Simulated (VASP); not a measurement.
# Si2Ge (Imma) in VASP: a series of runs

Runs on Si2Ge. Level: PBE. Tasks: single point.

Program: VASP 6.6.1. These are calculated values, not measurements. Logs are shortened: lines on timing, memory, paths and dates and some standing lists are left out, and cuts for length are marked.

**1. The cell of the first run**

The structure is orthorhombic, space group Imma (No. 74). Conventional cell: a = 3.975 Å, b = 7.754 Å, c = 6.707 Å, α = 90.00°, β = 90.00°, γ = 90.00°. Within 3.5 Å of Si (site symmetry m) lie 6 Si at 2.39 to 3.50 Å and 6 Ge at 2.94 to 3.39 Å. Ge (site symmetry mm2) has 2 Ge at 2.68 Å and 12 Si at 2.94 to 3.39 Å within 3.5 Å.

The cell was generated, and may not be a known phase.

**2. Single point, PBE**

The input, INCAR:

```
ALGO = Normal
EDIFF = 1E-6
ENCUT = 500
GGA = PE
GGA_COMPAT = False
ISIF = 2
ISMEAR = 0
LASPH = True
LCHARG = False
LREAL = False
LWAVE = False
NBANDS = 31
NELM = 120
PREC = Accurate
SIGMA = 0.2
```

The input, KPOINTS:

```
k-points
0
Gamma
  4 4 4
```

The input, POSCAR:

```
Si2Ge
1.0
   -1.9876821225      3.8771129475      3.3534884043
    1.9876821225     -3.8771129475      3.3534884043
    1.9876821225      3.8771129475     -3.3534884043
Si Ge
4 2
Direct
    0.7662762796      0.8536962953      0.9125799843
    0.5588836890      0.1463037047      0.4125799843
    0.2337237204      0.1463037047      0.0874200157
    0.4411163110      0.8536962953      0.5874200157
    0.8657787433      0.6157787433      0.2500000000
    0.1342212567      0.3842212567      0.7500000000
```

Potentials or basis: VASP PAW PBE potentials, release 64 (Si, Ge_d).

Launch:

```console
cat potpaw_PBE.64/Si/POTCAR potpaw_PBE.64/Ge_d/POTCAR > POTCAR
mpirun -np 1 vasp_std > vasp.out
```

OUTCAR:

```text
EDIFF = 1E-6
   ENCUT = 500
   GGA = PE
   ISIF = 2
   ISMEAR = 0
   LASPH = True
   LREAL = False
   NELM = 120
   PREC = Accurate

 ion  position               nearest neighbor table
   1  0.766  0.854  0.913-   3 2.39   2 2.43   2 2.43   4 2.52   5 2.94   5 2.94
   2  0.559  0.146  0.413-   4 2.39   1 2.43   1 2.43   3 2.52   6 2.94   6 2.94
   3  0.234  0.146  0.087-   1 2.39   4 2.43   4 2.43   2 2.52   6 2.94   6 2.94
   4  0.441  0.854  0.587-   2 2.39   3 2.43   3 2.43   1 2.52   5 2.94   5 2.94
   5  0.866  0.616  0.250-   6 2.68   6 2.68   4 2.94   4 2.94   1 2.94   1 2.94
   6  0.134  0.384  0.750-   5 2.68   5 2.68   2 2.94   2 2.94   3 2.94   3 2.94

  LATTYP: Found a body centered orthorhombic cell.
 ALAT       =     3.9753642450
 B/A-ratio  =     1.6871351643
 C/A-ratio  =     1.9505699144

  Lattice vectors:

 A1 = (   1.9876821225,  -3.8771129475,  -3.3534884043)
 A2 = (  -1.9876821225,  -3.8771129475,   3.3534884043)
 A3 = (  -1.9876821225,   3.8771129475,  -3.3534884043)

Analysis of symmetry for initial positions (statically):
=====================================================================
 Subroutine PRICEL returns:
 Original cell was already a primitive cell.

 Routine SETGRP: Setting up the symmetry group for a
 body centered orthorhombic supercell.

 Subroutine GETGRP returns: Found  8 space group operations
 (whereof  4 operations were pure point group operations)
 out of a pool of  8 trial point group operations.

The static configuration has the point symmetry C_2h.
 The point group associated with its full space group is D_2h.

Analysis of symmetry for dynamics (positions and initial velocities):
=====================================================================
 Subroutine PRICEL returns:
 Original cell was already a primitive cell.

 Routine SETGRP: Setting up the symmetry group for a
 body centered orthorhombic supercell.

 Subroutine GETGRP returns: Found  8 space group operations
 (whereof  4 operations were pure point group operations)
 out of a pool of  8 trial point group operations.

The dynamic configuration has the point symmetry C_2h.
 The point group associated with its full space group is D_2h.

[... 95 lines left out ...]
   LSORBIT =      F    spin-orbit coupling
   LASPH  =      T    aspherical Exc in radial PAW
   ENCUT  =  500.0 eV  36.75 Ry    6.06 a.u.  10.02 10.02 10.02*2*pi/ulx,y,z
   NELM   =    120;   NELMIN=  2; NELMDL= -5     # of ELM steps
   EDIFF  = 0.1E-05   stopping-criterion for ELM
   LREAL  =      F    real-space projection
   EDIFFG = 0.1E-04   stopping-criterion for IOM
   NSW    =      0    number of steps for IOM
   IBRION =     -1    ionic relax: 0-MD 1-quasi-New 2-CG
   NFREE  =      0    steps in history (QN), initial steepest desc. (CG)
   ISIF   =      2    stress and relaxation
   ISYM   =      2    0-nonsym 1-usesym 2-fastsym
   POTIM  = 0.5000    time-step for ionic-motion
   TEBEG  =    0.0;   TEEND  =   0.0 temperature during run
   PSTRESS=    0.0 pullay stress
   NELECT =      44.0000    total number of electrons
   NUPDOWN=      -1.0000    fix difference up-down
   EMIN   =  10.00;   EMAX   =-10.00  energy-range for DOS
   EFERMI =   0.00;   METHOD = LEGACY
   ISMEAR =     0;   SIGMA  =   0.20  broadening in eV -4-tet -1-fermi 0-gaus
   EFERMI_NEDOS =   21; number of points for ismear=-14 and -15
   IALGO  =     38    algorithm
   IMIX   =      4    mixing-type and parameters
     AMIX     =   0.40;   BMIX     =  1.00
     AMIX_MAG =   1.60;   BMIX_MAG =  1.00
  volume/ion in A,a.u.               =      17.23       116.27
  Fermi-wavevector in a.u.,A,eV,Ry     =   1.231464  2.327129 20.633278  1.516503
  Thomas-Fermi vector in A             =   2.366272
   LORBIT       =      0    0 simple, 1 ext, 2 COOP (PROOUT), +10 PAW based schemes
   GGA     = PE    functional components
   LHFCALC =     F    Hartree Fock is set to
   AEXX    =    0.0000 exact exchange contribution
   IVDW    =     0    specifies the selected vdW correction
   LEPSILON=     F    determine dielectric tensor
   LRPA    =     F    only Hartree local field effects (RPA)
 non-spin polarized calculation
 Gauss-broadening in eV      SIGMA  =   0.20
  energy-cutoff  :      500.00
  volume of cell :      103.37
 maximum number of plane-waves:      2637
   NGX = 21   NGY = 21   NGZ = 21

 number of electron      44.0000006 magnetization

 Free energy of the ion-electron system (eV)
  ---------------------------------------------------
  ext. energy  EPLUGINS =         0.00000000
  ---------------------------------------------------
  free energy    TOTEN  =       -28.70401651 eV

  energy without entropy =      -28.66177762  energy(sigma->0) =      -28.68289707

 E-fermi :   7.8570     XC(G=0): -10.8176

 val. band max:        7.8552262036   @ k =   0.5000  -0.0000   0.0000
 cond. band min:       7.9281679179   @ k =   0.5000  -0.2500   0.2500
 fundamental gap:      0.0729417143
 Fermi energy:         7.8570297469

 k-point     1 :       0.0000    0.0000    0.0000
  band No.  band energies     occupation
      1     -16.9817      2.00000
      2     -16.9614      2.00000
      3     -16.9377      2.00000
      4     -16.9300      2.00000
      5     -16.9272      2.00000
      6     -16.8977      2.00000
[... 601 lines left out ...]
     30      10.8968      0.00000
     31      11.1690      0.00000

------------------------ aborting loop because EDIFF is reached ----------------------------------------

  FORCE on cell =-STRESS in cart. coord.  units (eV):
  Direction    XX          YY          ZZ          XY          YZ          ZX
  --------------------------------------------------------------------------------------
  -------------------------------------------------------------------------------------
  Total        0.0008642      0.1799576     -0.1830904      0.0000000      0.0000000      0.0000000
  in kB        0.0133942      2.7891292     -2.8376837      0.0000000      0.0000000      0.0000000
  external PRESSURE =      -0.0117201 kB  Pullay stress =       0.0000000 kB

 VOLUME and BASIS-vectors are now :
 -----------------------------------------------------------------------------
  energy-cutoff  :      500.00
  volume of cell :      103.37
      direct lattice vectors                 reciprocal lattice vectors
    -1.987682123  3.877112948  3.353488404     0.000000000  0.128961938  0.149098473
     1.987682123 -3.877112948  3.353488404     0.251549277  0.000000000  0.149098473
     1.987682123  3.877112948 -3.353488404     0.251549277  0.128961938  0.000000000

 POSITION                                       TOTAL-FORCE (eV/Angst)
 -----------------------------------------------------------------------------------
      1.98768      3.19924      2.37223         0.000000      0.047404      0.061073
      0.00000      3.19924      0.98126        -0.000000      0.047404     -0.061073
     -0.00000      0.67787      0.98126        -0.000000     -0.047404     -0.061073
      1.98768      0.67787      2.37223         0.000000     -0.047404      0.061073
      0.00000      1.93856      4.13001        -0.000000     -0.000000     -0.047997
      1.98768      1.93856     -0.77653         0.000000     -0.000000      0.047997
 -----------------------------------------------------------------------------------
    total drift:                                0.000000     -0.000000      0.000000

  FREE ENERGIE OF THE ION-ELECTRON SYSTEM (eV)
  ---------------------------------------------------
  free  energy   TOTEN  =       -28.7040165140 eV

  energy  without entropy=      -28.6617776175  energy(sigma->0) =      -28.68289707
```

OSZICAR:

```text
N       E                     dE             d eps       ncg     rms          rms(c)
DAV:   1     0.331256214548E+03    0.33126E+03   -0.19523E+04  1357   0.269E+03
DAV:   2     0.265006478253E+02   -0.30476E+03   -0.29163E+03  1124   0.723E+02
DAV:   3    -0.265172527018E+02   -0.53018E+02   -0.51766E+02  1319   0.150E+02
DAV:   4    -0.289325938470E+02   -0.24153E+01   -0.24020E+01  1388   0.356E+01
DAV:   5    -0.289949789969E+02   -0.62385E-01   -0.62355E-01  1355   0.639E+00    0.627E+00
DAV:   6    -0.287376296178E+02    0.25735E+00   -0.50957E-01  1530   0.475E+00    0.356E+00
DAV:   7    -0.287086207119E+02    0.29009E-01   -0.15149E-01  1473   0.162E+00    0.114E+00
DAV:   8    -0.287040770874E+02    0.45436E-02   -0.22052E-02  1377   0.111E+00    0.215E-01
DAV:   9    -0.287040083537E+02    0.68734E-04   -0.29791E-03  1328   0.356E-01    0.153E-01
DAV:  10    -0.287040135048E+02   -0.51511E-05   -0.37613E-04  1407   0.107E-01    0.911E-02
DAV:  11    -0.287040291944E+02   -0.15690E-04   -0.13551E-04  1511   0.847E-02    0.361E-02
DAV:  12    -0.287040161231E+02    0.13071E-04   -0.51695E-05  1439   0.497E-02    0.154E-02
DAV:  13    -0.287040165140E+02   -0.39090E-06   -0.50126E-06  1240   0.114E-02
   1 F= -.28704017E+02 E0= -.28682897E+02  d E =-.422389E-01
```

Run time: 91 s. Hardware: 1 thread of Intel Xeon (Emerald Rapids), shared host; peak memory 0.25 GiB.

What came out:

```yaml
Free_energy: -28.7040 eV
Pressure: 0.0 GPa
Largest_force: 0.077 eV/Å
Band_gap_on_the_k_mesh: zero (bands 22 and 23 overlap by 1.49 eV)
```

Forces on the atoms (eV/Å):
```
Si   0.000  0.047  0.061
Si   0.000  0.047 -0.061
Si   0.000 -0.047 -0.061
Si   0.000 -0.047  0.061
Ge   0.000  0.000 -0.048
Ge   0.000  0.000  0.048
```

Caveat: the k points lie up to 0.44 Å⁻¹ apart, too coarse for converged energies and pressures of a metal.

**3. Single point, PBE**

This run uses another cell than the first one, of 21.44 Å³/atom.

The input, INCAR:

```
PREC = Accurate
ENCUT = 520
EDIFF = 1E-6
ISMEAR = 0
SIGMA = 0.02
LREAL = F
LASPH = T
NELM = 100
ALGO = Normal
ISIF = 2
LWAVE = F
LCHARG = T
GGA = PE
LELF = T
LVHAR = T
NBANDS = 31
```

The input, KPOINTS:

```
regular mesh
0
Gamma
  12 12 12
```

The input, POSCAR:

```
Si2Ge
1.0
   -1.9635545454      5.8935557275      2.7794866083
    1.9635545454     -5.8935557275      2.7794866083
    1.9635545454      5.8935557275     -2.7794866083
Si Ge
4 2
Direct
    0.2088695405      0.1288857077      0.0799838329
    0.7911304594      0.8711142923      0.9200161671
    0.5489018748      0.1288857077      0.4200161671
    0.4510981252      0.8711142923      0.5799838329
    0.1332960374      0.8832960374      0.2500000000
    0.8667039626      0.1167039626      0.7500000000
```

Potentials or basis: VASP PAW PBE potentials, release 64 (Si, Ge_d).

Launch:

```console
cat potpaw_PBE.64/Si/POTCAR potpaw_PBE.64/Ge_d/POTCAR > POTCAR
mpirun -np 1 vasp_std > vasp.out
```

OUTCAR:

```text
PREC = Accurate
   ENCUT = 520
   EDIFF = 1E-6
   ISMEAR = 0
   LREAL = F
   LASPH = T
   NELM = 100
   ISIF = 2
   GGA = PE

 ion  position               nearest neighbor table
   1  0.209  0.129  0.080-   2 2.37   4 2.38   4 2.38   5 2.42
   2  0.791  0.871  0.920-   1 2.37   3 2.38   3 2.38   6 2.42
   3  0.549  0.129  0.420-   4 2.37   2 2.38   2 2.38   5 2.42
   4  0.451  0.871  0.580-   3 2.37   1 2.38   1 2.38   6 2.42
   5  0.133  0.883  0.250-   3 2.42   1 2.42   6 2.46   6 2.46
   6  0.867  0.117  0.750-   2 2.42   4 2.42   5 2.46   5 2.46

  LATTYP: Found a body centered orthorhombic cell.
 ALAT       =     3.9271090908
 B/A-ratio  =     1.4155382721
 C/A-ratio  =     3.0014728856

  Lattice vectors:

 A1 = (  -1.9635545454,   5.8935557275,  -2.7794866083)
 A2 = (   1.9635545454,   5.8935557275,   2.7794866083)
 A3 = (   1.9635545454,  -5.8935557275,  -2.7794866083)

Analysis of symmetry for initial positions (statically):
=====================================================================
 Subroutine PRICEL returns:
 Original cell was already a primitive cell.

 Routine SETGRP: Setting up the symmetry group for a
 body centered orthorhombic supercell.

 Subroutine GETGRP returns: Found  8 space group operations
 (whereof  4 operations were pure point group operations)
 out of a pool of  8 trial point group operations.

The static configuration has the point symmetry C_2h.
 The point group associated with its full space group is D_2h.

Analysis of symmetry for dynamics (positions and initial velocities):
=====================================================================
 Subroutine PRICEL returns:
 Original cell was already a primitive cell.

 Routine SETGRP: Setting up the symmetry group for a
 body centered orthorhombic supercell.

 Subroutine GETGRP returns: Found  8 space group operations
 (whereof  4 operations were pure point group operations)
[... 133 lines left out ...]
  Fermi-wavevector in a.u.,A,eV,Ry     =   1.144838  2.163430 17.832534  1.310654
  Thomas-Fermi vector in A             =   2.281529
   LORBIT       =      0    0 simple, 1 ext, 2 COOP (PROOUT), +10 PAW based schemes
   GGA     = PE    functional components
   LHFCALC =     F    Hartree Fock is set to
   AEXX    =    0.0000 exact exchange contribution
   IVDW    =     0    specifies the selected vdW correction
   LEPSILON=     F    determine dielectric tensor
   LRPA    =     F    only Hartree local field effects (RPA)
 non-spin polarized calculation
 Gauss-broadening in eV      SIGMA  =   0.02
  energy-cutoff  :      520.00
  volume of cell :      128.66
 maximum number of plane-waves:      3497
 NGX is ok and might be reduce to    54

 number of electron      44.0000000 magnetization

 Free energy of the ion-electron system (eV)
  ---------------------------------------------------
  ext. energy  EPLUGINS =         0.00000000
  ---------------------------------------------------
  free energy    TOTEN  =       -30.65740517 eV

  energy without entropy =      -30.65740517  energy(sigma->0) =      -30.65740517

 E-fermi :   5.4083     XC(G=0):  -9.4920

 val. band max:        5.3155279979   @ k =   0.0000   0.0000   0.0000
 cond. band min:       5.8123829529   @ k =  -0.4167   0.4167   0.1667
 fundamental gap:      0.4968549551
 Fermi energy:         5.4083129054

 k-point     1 :       0.0000    0.0000    0.0000
  band No.  band energies     occupation
      1     -19.1715      2.00000
      2     -19.0851      2.00000
      3     -19.0780      2.00000
      4     -19.0485      2.00000
      5     -19.0364      2.00000
      6     -18.9881      2.00000
[... 805 lines left out ...]
     30      10.0896      0.00000
     31      10.1596      0.00000

 [... further k-points ...]

------------------------ aborting loop because EDIFF is reached ----------------------------------------

  FORCE on cell =-STRESS in cart. coord.  units (eV):
  Direction    XX          YY          ZZ          XY          YZ          ZX
  --------------------------------------------------------------------------------------
  -------------------------------------------------------------------------------------
  Total       -0.0528218     -0.0607976     -0.0550956      0.0000000      0.0000000      0.0000000
  in kB       -0.6577776     -0.7570979     -0.6860921      0.0000000      0.0000000      0.0000000
  external PRESSURE =      -0.7003225 kB  Pullay stress =       0.0000000 kB

 VOLUME and BASIS-vectors are now :
 -----------------------------------------------------------------------------
  energy-cutoff  :      520.00
  volume of cell :      128.66
      direct lattice vectors                 reciprocal lattice vectors
    -1.963554545  5.893555727  2.779486608     0.000000000  0.084838427  0.179889336
     1.963554545 -5.893555727  2.779486608     0.254640240  0.000000000  0.179889336
     1.963554545  5.893555727 -2.779486608     0.254640240  0.084838427  0.000000000

 POSITION                                       TOTAL-FORCE (eV/Angst)
 -----------------------------------------------------------------------------------
      0.00000      0.94278      0.71647        -0.000000     -0.000708      0.000793
      1.96355      4.95078      2.06301         0.000000      0.000708     -0.000793
      0.00000      4.95078      0.71647        -0.000000      0.000708      0.000793
      1.96355      0.94278      2.06301         0.000000     -0.000708     -0.000793
      1.96355     -2.94678      2.13073         0.000000      0.000000      0.003170
      0.00000      8.84033      0.64875        -0.000000     -0.000000     -0.003170
 -----------------------------------------------------------------------------------
    total drift:                               -0.000000     -0.000000      0.000000

  FREE ENERGIE OF THE ION-ELECTRON SYSTEM (eV)
  ---------------------------------------------------
  free  energy   TOTEN  =       -30.6574051667 eV

  energy  without entropy=      -30.6574051667  energy(sigma->0) =      -30.65740517
```

It took 41 min on 1 thread of Oxide Virtual Turin-like, shared host; peak memory 1 GiB.

Results:

```yaml
Free_energy: -30.6574 eV
Pressure: -0.1 GPa
Largest_force: 0.003 eV/Å
Band_gap_on_the_k_mesh: 0.50 eV (least direct gap 0.97 eV)
```

Forces on the atoms (eV/Å):
```
Si   0.000 -0.001  0.001
Si   0.000  0.001 -0.001
Si   0.000  0.001  0.001
Si   0.000 -0.001 -0.001
Ge   0.000  0.000  0.003
Ge   0.000  0.000 -0.003
```

The gap in the log of VASP goes by the Fermi energy; the results here count the filled bands.